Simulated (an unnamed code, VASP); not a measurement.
# One calculation of Mg3O2, two programs

```
CELL_PARAMETERS angstrom
-2.01491 2.36552 4.06010
2.01491 -2.36552 4.06010
2.01491 2.36552 -4.06010
ATOMIC_POSITIONS crystal
Mg 0.24483 0.74483 0.50000
Mg 0.75517 0.25517 0.50000
Mg 0.00000 0.50000 0.50000
O 0.50000 0.50000 0.00000
O 0.50000 0.00000 0.50000
```

Alike in both runs: task relaxation of cell and atoms; functional PBE; k mesh 5 × 5 × 5; occupations gaussian, width 0.2 eV; no spin polarisation.

|  | VASP | unnamed code |
| --- | --- | --- |
| version | VASP 6.6.1 | unnamed code |
| potentials or method | VASP PAW PBE potentials, release 64 (Mg_sv, O) | scalar-relativistic, plane waves, PAW |
| plane-wave cutoff (eV) | 840 | 420 |
| valence electrons in the cell | 42 | 42 |

```csv
,VASP,unnamed code,unnamed code less VASP
"gap on the k mesh at the Fermi level, each at its own relaxed structure (eV)",none,none,-
relaxed volume (Å³/atom),19.64,19.91,+0.272
relaxed length of the cell vector where the two differ most in proportion (Å),6.203,6.307,+0.1037
```

A gap of «none» marks a metal or a gap that the smearing closes.

The k mesh is coarse, so the values compare programs but aren't converged. Noted on VASP's run: the volume moved by over 15 %.

How long it took:

- unnamed code: 98 s of wall time on 1 thread of an AMD EPYC (Zen 3), started by `dft run input.yaml --threads 1 --pin off --max-ram 2560MiB --backend cpu --events-out ev --progress --plain --runs-dir out`.

Each time is that of a single run on a host shared with other jobs, which can slow it. The unnamed code's time covers its whole relaxation, of 16 steps. The unnamed code was a development build.
